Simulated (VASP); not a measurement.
# Ag (Fm-3m) in VASP: single point with LDA

Aim: the single point of Ag with LDA.

Program: VASP 6.6.1. These are calculated values, not measurements. Logs are shortened: lines on timing, memory, paths and dates and some standing lists are left out, and cuts for length are marked.

## (1) The cell of the first run

Symmetry: Fm-3m, No. 225, cubic system. Conventional cell: a = 3.541 Å, b = 3.541 Å, c = 3.541 Å, α = 90.00°, β = 90.00°, γ = 90.00°. Within 3.3 Å of Ag (site symmetry m-3m) lie 12 Ag at 2.50 Å.

## (2) Single point, LDA

INCAR

```
SYSTEM = Ag
  PREC = Accurate
  ENCUT = 500
  EDIFF = 1E-6
  ISMEAR = -1
  SIGMA = 0.08
  LREAL = .False.
  LASPH = .True.
  NELM = 120
  ALGO = Normal
  ISIF = 2
  LWAVE = .False.
  LCHARG = .False.
  NBANDS = 12
  GGA_COMPAT = .False.
```

KPOINTS

```
regular mesh
0
Gamma
  19 19 19
  0 0 0
```

POSCAR

```
Ag
1.0
    0.0000000000      1.7705224288      1.7705224288
    1.7705224288      0.0000000000      1.7705224288
    1.7705224288      1.7705224288      0.0000000000
Ag
1
Direct
    0.0000000000      0.0000000000      0.0000000000
```

Potentials or basis: VASP PAW LDA potentials, release 64 (Ag).

Run with:

```bash
> cat potpaw_LDA.64/Ag/POTCAR > POTCAR
> mpirun -np 1 vasp_std > vasp.out
```

OUTCAR:

```text
SYSTEM = Ag
   PREC = Accurate
   ENCUT = 500
   EDIFF = 1E-6
   ISMEAR = -1
   LREAL = .False.
   LASPH = .True.
   NELM = 120
   ISIF = 2

 ion  position               nearest neighbor table
   1  0.000  0.000  0.000-

  LATTYP: Found a face centered cubic cell.
 ALAT       =     3.5410448576

  Lattice vectors:

 A1 = (   0.0000000000,   1.7705224288,   1.7705224288)
 A2 = (   1.7705224288,   0.0000000000,   1.7705224288)
 A3 = (   1.7705224288,   1.7705224288,   0.0000000000)

Analysis of symmetry for initial positions (statically):
=====================================================================
 Subroutine PRICEL returns:
 Original cell was already a primitive cell.

 Routine SETGRP: Setting up the symmetry group for a
 face centered cubic supercell.

 Subroutine GETGRP returns: Found 48 space group operations
 (whereof 48 operations were pure point group operations)
 out of a pool of 48 trial point group operations.

The static configuration has the point symmetry O_h .

Analysis of symmetry for dynamics (positions and initial velocities):
=====================================================================
 Subroutine PRICEL returns:
 Original cell was already a primitive cell.

 Routine SETGRP: Setting up the symmetry group for a
 face centered cubic supercell.

 Subroutine GETGRP returns: Found 48 space group operations
 (whereof 48 operations were pure point group operations)
 out of a pool of 48 trial point group operations.

The dynamic configuration has the point symmetry O_h .

 Subroutine INISYM returns: Found 48 space group operations
 (whereof 48 operations are pure point group operations),
 and found     1 'primitive' translations

----------------------------------------------------------------------------------------

                                     Primitive cell

  volume of cell :      11.1003

  direct lattice vectors                    reciprocal lattice vectors
     0.000000000  1.770522429  1.770522429    -0.282402522  0.282402522  0.282402522
     1.770522429  0.000000000  1.770522429     0.282402522 -0.282402522  0.282402522
     1.770522429  1.770522429  0.000000000     0.282402522  0.282402522 -0.282402522

  length of vectors
     2.503896831  2.503896831  2.503896831     0.489135517  0.489135517  0.489135517

  position of ions in fractional coordinates (direct lattice)
     0.000000000  0.000000000  0.000000000

  ion indices of the primitive-cell ions
   primitive index   ion index
[... 73 lines left out ...]
   EDIFF  = 0.1E-05   stopping-criterion for ELM
   LREAL  =      F    real-space projection
   EDIFFG = 0.1E-04   stopping-criterion for IOM
   NSW    =      0    number of steps for IOM
   IBRION =     -1    ionic relax: 0-MD 1-quasi-New 2-CG
   NFREE  =      0    steps in history (QN), initial steepest desc. (CG)
   ISIF   =      2    stress and relaxation
   ISYM   =      2    0-nonsym 1-usesym 2-fastsym
   POTIM  = 0.5000    time-step for ionic-motion
   TEBEG  =    0.0;   TEEND  =   0.0 temperature during run
   PSTRESS=    0.0 pullay stress
   NELECT =      11.0000    total number of electrons
   NUPDOWN=      -1.0000    fix difference up-down
   EMIN   =  10.00;   EMAX   =-10.00  energy-range for DOS
   EFERMI =   0.00;   METHOD = LEGACY
   ISMEAR =    -1;   SIGMA  =   0.08  broadening in eV -4-tet -1-fermi 0-gaus
   EFERMI_NEDOS =   21; number of points for ismear=-14 and -15
   IALGO  =     38    algorithm
   IMIX   =      4    mixing-type and parameters
     AMIX     =   0.40;   BMIX     =  1.00
     AMIX_MAG =   1.60;   BMIX_MAG =  1.00
  volume/ion in A,a.u.               =      11.10        74.91
  Fermi-wavevector in a.u.,A,eV,Ry     =   1.632153  3.084323 36.244894  2.663925
  Thomas-Fermi vector in A             =   2.724171
   LORBIT       =      0    0 simple, 1 ext, 2 COOP (PROOUT), +10 PAW based schemes
   GGA     = CA    functional components
   LHFCALC =     F    Hartree Fock is set to
   AEXX    =    0.0000 exact exchange contribution
   IVDW    =     0    specifies the selected vdW correction
   LEPSILON=     F    determine dielectric tensor
   LRPA    =     F    only Hartree local field effects (RPA)
 non-spin polarized calculation
  energy-cutoff  :      500.00
  volume of cell :       11.10
 maximum number of plane-waves:       295
   NGX =  9   NGY =  9   NGZ =  9

 number of electron      10.9999994 magnetization

 Free energy of the ion-electron system (eV)
  ---------------------------------------------------
  ext. energy  EPLUGINS =         0.00000000
  ---------------------------------------------------
  free energy    TOTEN  =        -2.32133506 eV

  energy without entropy =       -2.31755296  energy(sigma->0) =       -2.31944401

 E-fermi :  16.3320     XC(G=0): -15.2841

 val. band max:       16.3063164687   @ k =  -0.3684   0.1579   0.0526
 cond. band min:      16.3602128269   @ k =   0.4737   0.4211   0.0526
 fundamental gap:      0.0538963582
 Fermi energy:        16.3320097724

 k-point     1 :       0.0000    0.0000    0.0000
  band No.  band energies     occupation
      1       4.3353      2.00000
      2       8.9255      2.00000
      3       8.9255      2.00000
      4       8.9255      2.00000
      5      11.1328      2.00000
      6      11.1328      2.00000
      7      31.9192      0.00000
      8      38.1149      0.00000
      9      38.1149      0.00000
     10      38.1149      0.00000
     11      44.6091      0.00000
     12      50.3445      0.00000
[... 331 lines left out ...]
 k-point    24 :      -0.2632    0.0526    0.0000
  band No.  band energies     occupation
      1       6.3040      2.00000
      2       9.1585      2.00000
      3       9.3233      2.00000
      4       9.5055      2.00000
      5      11.2430      2.00000
      6      12.0368      2.00000
      7      29.4092      0.00000
      8      33.3354      0.00000
      9      39.5312      0.00000
     10      42.0545      0.00000
     11      43.1547      0.00000
     12      43.2748      0.00000

 [... further k-points ...]
[... 5 lines left out ...]
  --------------------------------------------------------------------------------------
  -------------------------------------------------------------------------------------
  Total        9.7398124      9.7398124      9.7398124     -0.0000000      0.0000000     -0.0000000
  in kB     1405.8108133   1405.8108133   1405.8108133     -0.0000000      0.0000000     -0.0000000
  external PRESSURE =    1405.8108133 kB  Pullay stress =       0.0000000 kB

 VOLUME and BASIS-vectors are now :
 -----------------------------------------------------------------------------
  energy-cutoff  :      500.00
  volume of cell :       11.10
      direct lattice vectors                 reciprocal lattice vectors
     0.000000000  1.770522429  1.770522429    -0.282402522  0.282402522  0.282402522
     1.770522429  0.000000000  1.770522429     0.282402522 -0.282402522  0.282402522
     1.770522429  1.770522429  0.000000000     0.282402522  0.282402522 -0.282402522

 POSITION                                       TOTAL-FORCE (eV/Angst)
 -----------------------------------------------------------------------------------
      0.00000      0.00000      0.00000        -0.000000     -0.000000     -0.000000
 -----------------------------------------------------------------------------------
    total drift:                               -0.000000      0.000000      0.000000

  FREE ENERGIE OF THE ION-ELECTRON SYSTEM (eV)
  ---------------------------------------------------
  free  energy   TOTEN  =        -2.3213350642 eV

  energy  without entropy=       -2.3175529607  energy(sigma->0) =       -2.31944401
```

stdout:

```text
POSCAR found type information on POSCAR Ag
 POSCAR found :  1 types and       1 ions
 scaLAPACK will be used
 LDA part: xc-table for (Slater(with rela. corr.)+CA(PZ))
 , standard interpolation
 POSCAR, INCAR and KPOINTS ok, starting setup
 FFT: planning ... GRIDC
 FFT: planning ... GRID_SOFT
 FFT: planning ... GRID
 WAVECAR not read
 entering main loop
```

Run time: 25 s. Hardware: 1 thread of Intel Xeon 8481C, shared host; peak memory 0.13 GiB.

Results:

* Free energy: -2.3213 eV
* Pressure: 140.6 GPa
* Band gap on the k mesh: zero (an odd number of electrons rules out a gap without spin polarisation)

Levels at points of the mesh, in eV from the Fermi level:
```csv
k point,band 3,band 4,band 5,band 6,band 7,band 8,band 9,band 10
"(0.00, 0.00, 0.00)",-7.41,-7.41,-5.20,-5.20,15.59,21.78,21.78,21.78
```

Caveat: the cell stands under pressure.

The gap in the log of VASP goes by the Fermi energy; the results here count the filled bands.